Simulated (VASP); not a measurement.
Set up this calculation in VASP 6.6.1, as the native input.

| Property | Result |
| --- | --- |
| Task | single point |
| Functional | PBE |
| Potentials or basis | VASP PAW PBE potentials, release 64 (Ti_sv, N) |
| Cutoff | 600 eV |
| k mesh | 18 × 18 × 18 |
| Occupations | gaussian, width 0.1 eV |
| Spin | no spin polarisation |
| Dipole correction | no |
| Further INCAR settings | ALGO = Normal; EDIFF = 1e-06; NBANDS = 16 |

The structure of TiN lies in POSCAR:

```
TiN
1.0
    0.0000000000      2.1233522794      2.1233522794
    2.1233522794      0.0000000000      2.1233522794
    2.1233522794      2.1233522794      0.0000000000
Ti N
1 1
Direct
    0.0000000000      0.0000000000      0.0000000000
    0.5000000000      0.5000000000      0.5000000000
```

One way to write it, as run:

INCAR

```
SYSTEM = TiN
PREC     = Accurate       ! precision mode
ENCUT    = 600            ! plane-wave cutoff, eV
EDIFF    = 1E-6           ! SCF threshold, eV
ISMEAR   = 0              ! smearing method
SIGMA    = 0.1            ! smearing width, eV
LREAL    = .False.        ! projectors in reciprocal space
LASPH    = .True.         ! aspherical terms in the spheres
NELM     = 120            ! most SCF steps
ALGO     = Normal         ! electronic algorithm
ISIF     = 2              ! what is computed and relaxed
LWAVE    = .False.        ! write WAVECAR
LCHARG   = .False.        ! write CHGCAR
GGA      = PE             ! functional
NBANDS   = 16             ! bands
GGA_COMPAT= .False.
```

KPOINTS

```
regular mesh
0
Gamma
  18 18 18
  0 0 0
```

Potentials or basis: VASP PAW PBE potentials, release 64 (Ti_sv, N).

The run is started by

```bash
$ cat potpaw_PBE.64/Ti_sv/POTCAR potpaw_PBE.64/N/POTCAR > POTCAR
$ mpirun -np 1 vasp_std > vasp.out
```

Results of the run:

| Item | Value |
| --- | --- |
| Pressure | 0.4 GPa |
| Band gap on the k mesh | zero (an odd number of electrons rules out a gap without spin polarisation) |

Caveat: an odd number of electrons without spin polarisation forces a metal; a magnetic or distorted state may lie lower.

Run time: 80 s on 1 thread of Intel(R) Xeon(R) Processor (Emerald Rapids), with other jobs on the host, peak memory 0.19 GiB.
